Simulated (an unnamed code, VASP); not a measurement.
## AgBr: VASP beside the unnamed code

File INCAR:

```
PREC = Accurate
ENCUT = 500
EDIFF = 1E-6
ISMEAR = -1
SIGMA = 0.02
LREAL = False
LASPH = True
NELM = 200
ALGO = Normal
ISIF = 2
LWAVE = False
LCHARG = False
LNONCOLLINEAR = True
MAGMOM = 0 0 0 0 0 0 0 0 0 0 0 0
LORBIT = 11
LSORBIT = True
GGA_COMPAT = False
LORBMOM = True
LMAXMIX = 4
GGA = PE
NBANDS = 50
```

File KPOINTS:

```
Automatic mesh
0
Gamma
  6 6 4
```

The input POSCAR:

```
AgBr
1.0
    4.0921162106      0.0000000000      0.0414619171
    0.0000000000      4.0919047452      0.0000000000
   -0.0576709922      0.0000000000      5.7835259946
Ag Br
2 2
Direct
    0.7499714259      0.7500000000      0.7499778862
    0.2500285741      0.2500000000      0.2500221138
    0.2499845032      0.2500000000      0.7500035515
    0.7500154968      0.7500000000      0.2499964485
```

Input for the unnamed code:

```yaml
crystal:
  lattice:
    - [4.0921162106, 0.0, 0.0414619171]
    - [0.0, 4.0919047452, 0.0]
    - [-0.0576709922, 0.0, 5.7835259946]
  atoms:
    - { symbol: Ag, position: [0.7499714259, 0.75, 0.7499778862] }
    - { symbol: Ag, position: [0.2500285741, 0.25, 0.2500221138] }
    - { symbol: Br, position: [0.2499845032, 0.25, 0.7500035515] }
    - { symbol: Br, position: [0.7500154968, 0.75, 0.2499964485] }
kpoints:
  mp_grid: { grid: [6, 6, 4] }
  band_path:
    path:
      - [0.0, 0.0, 0.0]
      - [0.5000257513, 0.4999742487, 0.0001134483]
      - [0.5000257513, 0.4999742487, 0.5001134419]
      - [0.5000257513, 0.0, 0.5001134419]
      - [0.2497264873, 0.0, 1.0000566463]
      - [0.7503250153, 0.0, 0.0001702375]
      - [0.7503250153, 0.2497007655, 0.0001702375]
      - [0.2497264873, 0.2497007655, 1.0000566463]
    npoints: 1
hamiltonian:
  xc: pbe
scf:
  occupations: { method: fermi_dirac, width: 0.02 }
  n_extra_bands: 10
magnetization:
  noncollinear: true
  spin_orbit: true
output:
  forces: true
  stress: true
  eigenvalues: true
```

Alike in both runs: task single point; functional PBE; k mesh 6 × 6 × 4; occupations fermi-dirac, width 0.02 eV; non-collinear spin, spin-orbit coupling.

|  | VASP | unnamed code |
| --- | --- | --- |
| version | VASP 6.6.1 | unnamed code |
| potentials or method | VASP PAW PBE potentials, release 64 (Ag, Br) | plane waves, PAW |
| plane-wave cutoff (eV) | 500 | 420 |
| valence electrons in the cell | 36 | 52 |

```csv
,VASP,unnamed code,unnamed code less VASP
pressure (GPa),1.1,1.2,+0.04
```

VASP's potentials hold 36 valence electrons a cell and the unnamed code's 52, so a difference there can come from the potentials and not from the codes.

Run times:

- unnamed code: 79 s of wall time on 2 threads of an Arm Neoverse N1, started by `dft run input.yaml --threads 2 --pin off --max-ram 2211MiB --backend cpu --events-out ev --progress --plain --runs-dir out`.

Each run was timed once on a shared host, so it is rough. A run may also have computed things that aren't shown. The unnamed code was a development build. These times show the scale of the cost.
